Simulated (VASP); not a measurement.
**Cu: single point with PBEsol**

Crystal: Cu.

```
CELL_PARAMETERS angstrom
1.28150 -4.39501 0.00000
1.28150 4.39501 0.00000
0.00000 0.00000 2.46756
ATOMIC_POSITIONS crystal
Cu 0.13385 0.86615 0.25000
Cu 0.86615 0.13385 0.75000
```

This cell differs from its parent crystal: normal strain along x +0.0550, normal strain along y +0.1100.

```
Program                : VASP 6.6.1
Task                   : single point
Functional             : PBEsol
Potentials or basis    : VASP PAW PBE potentials, release 64 (Cu)
Cutoff                 : 520 eV
k mesh                 : 20 × 20 × 18
Occupations            : gaussian, width 0.15 eV
Spin                   : no spin polarisation
Dipole correction      : no
Further INCAR settings : ALGO = Fast; EDIFF = 1e-06; NBANDS = 18
```

| Item | Value |
| --- | --- |
| Pressure | -15.0 GPa |
| Largest force | 0.109 eV/Å |
| Band gap on the k mesh | zero (bands 11 and 12 overlap by 5.58 eV) |

Forces in eV/Å, atoms in the order of the input:
```
Cu   0.000 -0.109  0.000
Cu   0.000  0.109  0.000
```

Stress tensor (GPa, compression positive):
```
-15.71   0.00   0.00
  0.00 -20.02   0.00
  0.00   0.00  -9.16
```

Levels at points of the mesh, in eV from the Fermi level:
```csv
k point,band 8,band 9,band 10,band 11,band 12,band 13,band 14,band 15
"(0.00, 0.00, 0.00)",-1.77,-1.53,-1.45,-1.35,-0.43,3.04,16.02,16.34
"(0.50, 0.00, 0.00)",-2.11,-1.76,-1.48,-0.46,0.90,2.01,5.43,10.39
"(0.50, 0.50, 0.00)",-1.87,-1.81,-1.58,-1.43,-1.41,10.51,12.04,14.18
"(0.00, 0.00, 0.50)",-2.36,-1.60,-1.60,0.37,0.37,7.25,7.25,8.17
"(0.50, 0.00, 0.50)",-1.65,-1.07,-1.07,3.93,3.93,7.11,7.11,9.03
"(0.50, 0.50, 0.50)",-1.74,-1.36,-1.36,-0.26,-0.26,3.55,3.55,15.07
```

Wall time 18 min on 1 thread of AMD EPYC 7R13, with other jobs on the host, peak memory 0.54 GiB.

Caveat: the cell differs from its parent crystal (normal strain along x +0.0550, normal strain along y +0.1100); the stress differs along the axes, from -20 to -9 GPa; the PAW data sets were made with another functional, which shifts forces and pressure a little.
